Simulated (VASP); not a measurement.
# SiSeS in VASP: single point with PBE0

Aim: the single point of SiSeS with PBE0.

All numbers are computed with VASP 6.6.1; they aren't measurements. Logs are shortened: lines on timing, memory, paths and dates and some standing lists are left out, and cuts for length are marked.

## Step 1: The cell of the first run

The cell holds a slab with vacuum, 3 atoms: a = 3.392 Å, b = 3.392 Å, c = 29.172 Å, α = 90.00°, β = 90.00°, γ = 120.00°.

## Step 2: Single point, PBE0

The input, POSCAR:

```
SiSeS
1.0
    3.3923941875      0.0000000000      0.0000000000
   -1.6961970938      2.9378995460      0.0000000000
    0.0000000000      0.0000000000     29.1716634352
Si S Se
1 1 1
Direct
    0.0000000000      0.0000000000      0.3102007697
    0.3333333333      0.6666666667      0.3544683643
    0.6666666667      0.3333333333      0.2608865874
```

The input, INCAR.step1:

```
PREC = Accurate ; ENCUT = 520
EDIFF = 1E-5 ; ISMEAR = 0
SIGMA = 0.01 ; LREAL = False
LASPH = True ; NELM = 80
ALGO = Normal ; ISIF = 2
LWAVE = True ; LCHARG = False
LDIPOL = True ; IDIPOL = 3
DIPOL = 0.5 0.5 0.309 ; NBANDS = 15
GGA = PE
```

The input, INCAR.step2:

```
PREC = Accurate ; ENCUT = 520
EDIFF = 1E-6 ; ISMEAR = 0
SIGMA = 0.01 ; LREAL = False
LASPH = True ; NELM = 80
ALGO = Normal ; ISIF = 2
LWAVE = False ; LCHARG = False
LDIPOL = True ; IDIPOL = 3
DIPOL = 0.5 0.5 0.309 ; GGA = PE
LHFCALC = True ; AEXX = 0.25
PRECFOCK = Normal ; NBANDS = 15
ISTART = 1
```

The input, KPOINTS:

```
Automatic mesh
0
Gamma
  6 6 1
```

Potentials or basis: VASP PAW PBE potentials, release 64 (Si, S, Se).

Launch:

```bash
> cat potpaw_PBE.64/Si/POTCAR potpaw_PBE.64/S/POTCAR potpaw_PBE.64/Se/POTCAR > POTCAR
> cp INCAR.step1 INCAR
> mpirun -np 1 vasp_std > vasp.out
> cp INCAR.step2 INCAR
> mpirun -np 1 vasp_std > vasp.out
```

OUTCAR:

```text
PREC = Accurate
   ENCUT = 520
   EDIFF = 1E-6
   ISMEAR = 0
   LREAL = False
   LASPH = True
   NELM = 80
   ISIF = 2
   GGA = PE
   LHFCALC = True
   AEXX = 0.25
   PRECFOCK = Normal
   ISTART = 1

 ion  position               nearest neighbor table
   1  0.000  0.000  0.310-   2 2.35   2 2.35   2 2.35   3 2.43   3 2.43   3 2.43
   2  0.333  0.667  0.354-   1 2.35   1 2.35   1 2.35
   3  0.667  0.333  0.261-   1 2.43   1 2.43   1 2.43

  LATTYP: Found a hexagonal cell.
 ALAT       =     3.3923941875
 C/A-ratio  =     8.5991373121

  Lattice vectors:

 A1 = (   3.3923941875,   0.0000000000,   0.0000000000)
 A2 = (  -1.6961970938,   2.9378995460,   0.0000000000)
 A3 = (   0.0000000000,   0.0000000000,  29.1716634352)

Analysis of symmetry for initial positions (statically):
=====================================================================
 Subroutine PRICEL returns:
 Original cell was already a primitive cell.

 Routine SETGRP: Setting up the symmetry group for a
 hexagonal supercell.

 Subroutine GETGRP returns: Found  6 space group operations
 (whereof  6 operations were pure point group operations)
 out of a pool of 24 trial point group operations.

The static configuration has the point symmetry C_3v.

Analysis of symmetry for dynamics (positions and initial velocities):
=====================================================================
 Subroutine PRICEL returns:
 Original cell was already a primitive cell.

 Routine SETGRP: Setting up the symmetry group for a
 hexagonal supercell.

 Subroutine GETGRP returns: Found  6 space group operations
 (whereof  6 operations were pure point group operations)
 out of a pool of 24 trial point group operations.

The dynamic configuration has the point symmetry C_3v.

 Subroutine INISYM returns: Found  6 space group operations
 (whereof  6 operations are pure point group operations),
 and found     1 'primitive' translations

----------------------------------------------------------------------------------------

                                     Primitive cell

  volume of cell :     290.7398

  direct lattice vectors                    reciprocal lattice vectors
     3.392394187  0.000000000  0.000000000     0.294777064  0.170189618  0.000000000
    -1.696197094  2.937899546  0.000000000     0.000000000  0.340379235  0.000000000
     0.000000000  0.000000000 29.171663435     0.000000000  0.000000000  0.034279842

  length of vectors
     3.392394187  3.392394188 29.171663435     0.340379235  0.340379235  0.034279842

  position of ions in fractional coordinates (direct lattice)
     0.000000000  0.000000000  0.310200770
     0.333333333  0.666666667  0.354468364
     0.666666667  0.333333333  0.260886587

  ion indices of the primitive-cell ions
[... 88 lines left out ...]
   NKREDY  =     1    reduce k-point grid by
   NKREDZ  =     1    reduce k-point grid by
   AEXX    =    0.2500 exact exchange contribution
   HFSCREEN=    0.0000 screening length (either q_TF or 0.3 A-1)
   HFSCREENC=   0.0000 screening length for correlation (either q_TF or 0.3 A-1)
   ENCUTFOCK=  -1.0 apply spherical cutoff to Coloumb kernel
   IVDW    =     0    specifies the selected vdW correction
   LEPSILON=     F    determine dielectric tensor
   LRPA    =     F    only Hartree local field effects (RPA)
 non-spin polarized calculation
 Gauss-broadening in eV      SIGMA  =   0.01
  energy-cutoff  :      520.00
  volume of cell :      290.74
 maximum number of plane-waves:      7844
 NGX is ok and might be reduce to    28
  NGX = 20; NGY = 20; NGZ =168

 number of electron      16.0000000 magnetization

 dipolmoment           0.000000      0.000000      0.017251 electrons x Angstroem

 Free energy of the ion-electron system (eV)
  ---------------------------------------------------
  ext. energy  EPLUGINS =         0.00000000
  ---------------------------------------------------
  free energy    TOTEN  =       -18.87245729 eV

  energy without entropy =      -18.87245729  energy(sigma->0) =      -18.87245729

 E-fermi :  -4.5105     XC(G=0):  -1.7878

 val. band max:       -4.6203790543   @ k =   0.0000   0.0000   0.0000
 cond. band min:      -2.3986983248   @ k =   0.5000   0.0000   0.0000
 fundamental gap:      2.2216807295
 Fermi energy:        -4.5104727652

 k-point     1 :       0.0000    0.0000    0.0000
  band No.  band energies     occupation
      1     -21.5248      2.00000
      2     -18.9529      2.00000
      3     -11.0855      2.00000
      4      -6.2607      2.00000
      5      -5.9296      2.00000
      6      -5.9296      2.00000
      7      -4.6204      2.00000
      8      -4.6204      2.00000
      9      -0.1772      0.00000
     10       1.0335      0.00000
     11       1.7808      0.00000
     12       1.7808      0.00000
     13       1.9744      0.00000
     14       2.2121      0.00000
[... 95 lines left out ...]
      2     -17.8927      2.00000
      3     -13.8283      2.00000
      4     -10.2844      2.00000
      5      -9.9940      2.00000
      6      -9.6180      2.00000
      7      -6.1933      2.00000
      8      -5.9096      2.00000
      9      -0.5189      0.00000
     10       2.9952      0.00000
     11       3.2315      0.00000
     12       4.3609      0.00000
     13       5.7571      0.00000
     14       5.9064      0.00000
     15       6.4939      0.00000

------------------------ aborting loop because EDIFF is reached ----------------------------------------

 vacuum level on the upper side and lower side of the slab       (xc-potential included)         0.145        -0.162

  FORCE on cell =-STRESS in cart. coord.  units (eV):
  Direction    XX          YY          ZZ          XY          YZ          ZX
  --------------------------------------------------------------------------------------
  -------------------------------------------------------------------------------------
  Total       -0.6862618     -0.6862618     -0.7356631      0.0000000      0.0000000      0.0000000
  in kB       -3.7817776     -3.7817776     -4.0540128      0.0000000      0.0000000      0.0000000
  external PRESSURE =      -3.8725227 kB  Pullay stress =       0.0000000 kB

 VOLUME and BASIS-vectors are now :
 -----------------------------------------------------------------------------
  energy-cutoff  :      520.00
  volume of cell :      290.74
      direct lattice vectors                 reciprocal lattice vectors
     3.392394187  0.000000000  0.000000000     0.294777064  0.170189618  0.000000000
    -1.696197094  2.937899546  0.000000000     0.000000000  0.340379235  0.000000000
     0.000000000  0.000000000 29.171663435     0.000000000  0.000000000  0.034279842

 POSITION                                       TOTAL-FORCE (eV/Angst)
 -----------------------------------------------------------------------------------
      0.00000      0.00000      9.04907        -0.000000      0.000000      0.016561
     -0.00000      1.95860     10.34043        -0.000000      0.000000     -0.265356
      1.69620      0.97930      7.61050         0.000000     -0.000000      0.248795
 -----------------------------------------------------------------------------------
    total drift:                               -0.000000     -0.000000     -0.000534

  FREE ENERGIE OF THE ION-ELECTRON SYSTEM (eV)
  ---------------------------------------------------
  free  energy   TOTEN  =       -18.8724572913 eV

  energy  without entropy=      -18.8724572913  energy(sigma->0) =      -18.87245729

 vacuum level on the upper side and lower side of the slab         2.331         2.019
```

OSZICAR.step1:

```text
N       E                     dE             d eps       ncg     rms          rms(c)
DAV:   1     0.124845824005E+03    0.12485E+03   -0.49294E+03   210   0.746E+02
DAV:   2     0.513770291396E+00   -0.12433E+03   -0.11266E+03   352   0.135E+02
DAV:   3    -0.140591821094E+02   -0.14573E+02   -0.14303E+02   280   0.594E+01
[... 11 lines left out ...]
DAV:  15    -0.142596259244E+02   -0.84067E-04   -0.13017E-05   243   0.128E-02    0.502E-03
DAV:  16    -0.142596405296E+02   -0.14605E-04   -0.64473E-07   231   0.381E-03    0.197E-03
DAV:  17    -0.142596640054E+02   -0.23476E-04   -0.41757E-07   217   0.288E-03    0.108E-03
DAV:  18    -0.142596744427E+02   -0.10437E-04   -0.29223E-07   217   0.168E-03    0.134E-03
DAV:  19    -0.142596801998E+02   -0.57571E-05   -0.22879E-07   224   0.120E-03
   1 F= -.14259680E+02 E0= -.14259680E+02  d E =-.239570E-13
```

Run time: 8 min. Hardware: 1 thread of Intel Xeon 6975P-C (Granite Rapids), shared host; peak memory 0.48 GiB.

Results:

```yaml
Free_energy: -18.8725 eV
Largest_force: 0.265 eV/Å
Band_gap_on_the_k_mesh: 2.22 eV (least direct gap 2.96 eV)
```

Forces in eV/Å, atoms in the order of the input:
```
Si   0.000  0.000  0.017
S    0.000  0.000 -0.265
Se   0.000  0.000  0.249
```

Levels at points of the mesh, in eV from the valence-band top:
| k point | band 6 | band 7 | band 8 | band 9 | band 10 | band 11 |
| --- | --- | --- | --- | --- | --- | --- |
| (0.00, 0.00, 0.00) | -1.31 | 0.00 | 0.00 | 4.44 | 5.65 | 6.40 |
| (0.50, 0.00, 0.00) | -3.19 | -1.41 | -0.74 | 2.22 | 6.16 | 6.74 |

Caveat: the PAW data sets were made with another functional, which shifts forces and pressure a little.
